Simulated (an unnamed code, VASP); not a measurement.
**GdO in VASP and in the unnamed code**

```
Gd O
1.0
     0.00000    2.69613    2.69613
     2.69613    0.00000    2.69613
     2.69613    2.69613    0.00000
Gd O
1 1
Direct
  0.00000 0.00000 0.00000
  0.75000 0.75000 0.75000
```

Alike in both runs: task electric field gradients; functional PBEsol; k mesh 13 × 13 × 13; occupations fermi-dirac, width 0.08 eV; collinear spin.

|  | VASP | unnamed code |
| --- | --- | --- |
| version | VASP 6.6.1 | unnamed code |
| potentials or method | VASP PAW PBE potentials, release 64 (Gd, O) | PAW with the unnamed code's default frozen-core files, scalar-relativistic |
| plane-wave cutoff (eV) | 520 | 420 |
| valence electrons in the cell | 24 | 24 |

```tsv
	VASP	unnamed code	unnamed code less VASP
pressure (GPa)	-3.9	-4.0	-0.12
net moment per atom (μB)	3.74	3.73	-0.007
size of the moment on the site where the two differ most (μB)	6.85	6.80	-0.051
```

VASP's potentials were made for PBE, not for PBEsol. Site moments also hang on the region over which each program counts them.

Neither program's run includes spin-orbit coupling.

Time and hardware:

- unnamed code: 29 s of wall time on 1 thread (processor not recorded), started by `dft run input.yaml --threads 1 --pin off --max-ram 3072MiB --backend cpu --events-out ev --progress --plain --runs-dir out`.

Each time is that of a single run on a shared host, so it is rough. A time includes anything else that the run computed. The unnamed code was a development build.
